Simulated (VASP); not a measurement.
# CaO (Fm-3m) in VASP: notebook

The runs below take CaO through single point, with HSE06, HF, PBE-based screened hybrid with 10 % exact exchange.

Program: VASP 6.6.1. These are calculated values, not measurements. Logs are shortened: lines on timing, memory, paths and dates and some standing lists are left out, and cuts for length are marked.

## (1) The cell of the first run

The structure is cubic, space group Fm-3m (No. 225). The conventional cell has a = 4.795 Å, b = 4.795 Å, c = 4.795 Å, α = 90.00°, β = 90.00°, γ = 90.00°. Ca (site symmetry m-3m) has 6 O at 2.40 Å within 3.2 Å. O (site symmetry m-3m) has 6 Ca at 2.40 Å within 3.2 Å.

## (2) Single point, HSE06

File POSCAR:

```
CaO
1.0
    0.0000000000      2.3975473901      2.3975473901
    2.3975473901      0.0000000000      2.3975473901
    2.3975473901      2.3975473901      0.0000000000
Ca O
1 1
Direct
    0.0000000000      0.0000000000      0.0000000000
    0.5000000000      0.5000000000      0.5000000000
```

File INCAR.step1:

```
ALGO = Normal
EDIFF = 1E-5
ENCUT = 520
GGA = PE
ISIF = 2
ISMEAR = 0
LASPH = T
LREAL = F
LWAVE = T
NBANDS = 15
NELM = 80
PREC = Accurate
SIGMA = 0.01
```

File INCAR.step2:

```
ALGO = Normal
EDIFF = 1E-7
ENCUT = 520
GGA = PE
HFSCREEN = 0.2079
ISIF = 2
ISMEAR = 0
ISTART = 1
LASPH = T
LCHARG = T
LELF = T
LHFCALC = T
LREAL = F
LVHAR = T
LWAVE = F
NBANDS = 15
NELM = 80
PREC = Accurate
PRECFOCK = Normal
SIGMA = 0.01
```

File KPOINTS:

```
k-points
0
Gamma
  4 4 4
```

Potentials or basis: VASP PAW PBE potentials, release 64 (Ca_sv, O).

Launch:

```console
$ cat potpaw_PBE.64/Ca_sv/POTCAR potpaw_PBE.64/O/POTCAR > POTCAR
$ cp INCAR.step1 INCAR
$ mpirun -np 1 vasp_std > vasp.out
$ cp INCAR.step2 INCAR
$ mpirun -np 1 vasp_std > vasp.out
```

OUTCAR:

```text
EDIFF = 1E-7
   ENCUT = 520
   GGA = PE
   HFSCREEN = 0.2079
   ISIF = 2
   ISMEAR = 0
   ISTART = 1
   LASPH = T
   LHFCALC = T
   LREAL = F
   NELM = 80
   PREC = Accurate
   PRECFOCK = Normal

 ion  position               nearest neighbor table
   1  0.000  0.000  0.000-   2 2.40   2 2.40   2 2.40   2 2.40   2 2.40   2 2.40
   2  0.500  0.500  0.500-   1 2.40   1 2.40   1 2.40   1 2.40   1 2.40   1 2.40

  LATTYP: Found a face centered cubic cell.
 ALAT       =     4.7950947802

  Lattice vectors:

 A1 = (   0.0000000000,   2.3975473901,   2.3975473901)
 A2 = (   2.3975473901,   0.0000000000,   2.3975473901)
 A3 = (   2.3975473901,   2.3975473901,   0.0000000000)

Analysis of symmetry for initial positions (statically):
=====================================================================
 Subroutine PRICEL returns:
 Original cell was already a primitive cell.

 Routine SETGRP: Setting up the symmetry group for a
 face centered cubic supercell.

 Subroutine GETGRP returns: Found 48 space group operations
 (whereof 48 operations were pure point group operations)
 out of a pool of 48 trial point group operations.

The static configuration has the point symmetry O_h .

Analysis of symmetry for dynamics (positions and initial velocities):
=====================================================================
 Subroutine PRICEL returns:
 Original cell was already a primitive cell.

 Routine SETGRP: Setting up the symmetry group for a
 face centered cubic supercell.

 Subroutine GETGRP returns: Found 48 space group operations
 (whereof 48 operations were pure point group operations)
 out of a pool of 48 trial point group operations.

The dynamic configuration has the point symmetry O_h .

 Subroutine INISYM returns: Found 48 space group operations
 (whereof 48 operations are pure point group operations),
 and found     1 'primitive' translations

----------------------------------------------------------------------------------------

                                     Primitive cell

  volume of cell :      27.5633

  direct lattice vectors                    reciprocal lattice vectors
     0.000000000  2.397547390  2.397547390    -0.208546451  0.208546451  0.208546451
     2.397547390  0.000000000  2.397547390     0.208546451 -0.208546451  0.208546451
     2.397547390  2.397547390  0.000000000     0.208546451  0.208546451 -0.208546451
[... 84 lines left out ...]
   IALGO  =     38    algorithm
   IMIX   =      1    mixing-type and parameters
     AMIX     =   0.40;   BMIX     =  1.00
     AMIX_MAG =   1.60;   BMIX_MAG =  1.00
  volume/ion in A,a.u.               =      13.78        93.00
  Fermi-wavevector in a.u.,A,eV,Ry     =   1.365644  2.580694 25.374656  1.864985
  Thomas-Fermi vector in A             =   2.491855
   LORBIT       =      0    0 simple, 1 ext, 2 COOP (PROOUT), +10 PAW based schemes
   GGA     = PE    functional components
   LHFCALC =     T    Hartree Fock is set to
   PRECFOCK=normal    Normal, Fast or Accurate (Low or Medium for compatibility)
   ENCUT4O =  -1.0   cutoff for four orbital integrals eV
   NKREDX  =     1    reduce k-point grid by
   NKREDY  =     1    reduce k-point grid by
   NKREDZ  =     1    reduce k-point grid by
   AEXX    =    0.2500 exact exchange contribution
   HFSCREEN=    0.2079 screening length (either q_TF or 0.3 A-1)
   HFSCREENC=   0.2079 screening length for correlation (either q_TF or 0.3 A-1)
   ENCUTFOCK=  -1.0 apply spherical cutoff to Coloumb kernel
   IVDW    =     0    specifies the selected vdW correction
   LEPSILON=     F    determine dielectric tensor
   LRPA    =     F    only Hartree local field effects (RPA)
 non-spin polarized calculation
 Gauss-broadening in eV      SIGMA  =   0.01
  energy-cutoff  :      520.00
  volume of cell :       27.56
 maximum number of plane-waves:       754
 NGX is ok and might be reduce to    28

 number of electron      15.9999997 magnetization

 Free energy of the ion-electron system (eV)
  ---------------------------------------------------
  ext. energy  EPLUGINS =         0.00000000
  ---------------------------------------------------
  free energy    TOTEN  =       -14.87506933 eV

  energy without entropy =      -14.87506933  energy(sigma->0) =      -14.87506933

 E-fermi :   1.4417     XC(G=0):  -8.6422

 val. band max:        1.3313785655   @ k =   0.0000   0.0000   0.0000
 cond. band min:       6.6258131650   @ k =   0.5000   0.5000   0.0000
 fundamental gap:      5.2944345995
 Fermi energy:         1.4416551391

 k-point     1 :       0.0000    0.0000    0.0000
  band No.  band energies     occupation
      1     -38.8304      2.00000
      2     -18.1147      2.00000
      3     -18.1147      2.00000
      4     -18.1147      2.00000
      5     -15.7198      2.00000
      6       1.3314      2.00000
      7       1.3314      2.00000
      8       1.3314      2.00000
      9       7.6176      0.00000
     10       9.5359      0.00000
     11       9.5359      0.00000
     12       9.5359      0.00000
     13      11.1763      0.00000
     14      11.1763      0.00000
[... 113 lines left out ...]
      2     -18.6414      2.00000
      3     -18.5649      2.00000
      4     -18.5649      2.00000
      5     -14.9601      2.00000
      6      -0.0591      2.00000
      7       0.1882      2.00000
      8       0.1882      2.00000
      9       9.5444      0.00000
     10       9.5444      0.00000
     11      11.9456      0.00000
     12      13.3206      0.00000
     13      13.7143      0.00000
     14      17.2402      0.00000
     15      17.7664      0.00000

------------------------ aborting loop because EDIFF is reached ----------------------------------------

  FORCE on cell =-STRESS in cart. coord.  units (eV):
  Direction    XX          YY          ZZ          XY          YZ          ZX
  --------------------------------------------------------------------------------------
  -------------------------------------------------------------------------------------
  Total        0.1673277      0.1673277      0.1673277      0.0000000      0.0000000      0.0000000
  in kB        9.7262812      9.7262812      9.7262812      0.0000000      0.0000000      0.0000000
  external PRESSURE =       9.7262812 kB  Pullay stress =       0.0000000 kB

 VOLUME and BASIS-vectors are now :
 -----------------------------------------------------------------------------
  energy-cutoff  :      520.00
  volume of cell :       27.56
      direct lattice vectors                 reciprocal lattice vectors
     0.000000000  2.397547390  2.397547390    -0.208546451  0.208546451  0.208546451
     2.397547390  0.000000000  2.397547390     0.208546451 -0.208546451  0.208546451
     2.397547390  2.397547390  0.000000000     0.208546451  0.208546451 -0.208546451

 POSITION                                       TOTAL-FORCE (eV/Angst)
 -----------------------------------------------------------------------------------
      0.00000      0.00000      0.00000         0.000000      0.000000     -0.000000
      2.39755      2.39755      2.39755         0.000000      0.000000      0.000000
 -----------------------------------------------------------------------------------
    total drift:                                0.000000      0.000000      0.000000

  FREE ENERGIE OF THE ION-ELECTRON SYSTEM (eV)
  ---------------------------------------------------
  free  energy   TOTEN  =       -14.8750693330 eV

  energy  without entropy=      -14.8750693330  energy(sigma->0) =      -14.87506933
```

OSZICAR.step1:

```text
N       E                     dE             d eps       ncg     rms          rms(c)
DAV:   1     0.119804646103E+03    0.11980E+03   -0.84823E+03   240   0.109E+03
DAV:   2    -0.985085588637E+01   -0.12966E+03   -0.12221E+03   303   0.277E+02
DAV:   3    -0.144033461468E+02   -0.45525E+01   -0.45258E+01   282   0.555E+01
DAV:   4    -0.145078674053E+02   -0.10452E+00   -0.10450E+00   329   0.796E+00
DAV:   5    -0.145097903980E+02   -0.19230E-02   -0.19227E-02   268   0.972E-01    0.857E+00
DAV:   6    -0.128651936146E+02    0.16446E+01   -0.50291E+00   255   0.217E+01    0.352E+00
DAV:   7    -0.127971083789E+02    0.68085E-01   -0.40817E-01   275   0.653E+00    0.181E+00
DAV:   8    -0.127948169727E+02    0.22914E-02   -0.77754E-02   303   0.298E+00    0.467E-01
DAV:   9    -0.127928143924E+02    0.20026E-02   -0.50904E-03   254   0.614E-01    0.110E-01
DAV:  10    -0.127934368592E+02   -0.62247E-03   -0.69437E-04   289   0.237E-01    0.383E-02
DAV:  11    -0.127934174994E+02    0.19360E-04   -0.49388E-05   318   0.795E-02    0.625E-03
DAV:  12    -0.127934168019E+02    0.69749E-06   -0.59150E-06   206   0.227E-02
   1 F= -.12793417E+02 E0= -.12793417E+02  d E =-.191771E-20
```

Run time: 3.4 min. Hardware: 1 thread of Intel Xeon Platinum 8488C (Sapphire Rapids), shared host; peak memory 0.25 GiB.

What came out:

```yaml
Free_energy: -14.8751 eV
Pressure: 1.0 GPa
Band_gap_on_the_k_mesh: 5.29 eV (least direct gap 5.71 eV)
```

Caveat: the k points lie up to 0.57 Å⁻¹ apart; the PAW data sets were made with another functional, which shifts forces and pressure a little. A k mesh can miss the band edges.

[end of part 1 of 2]
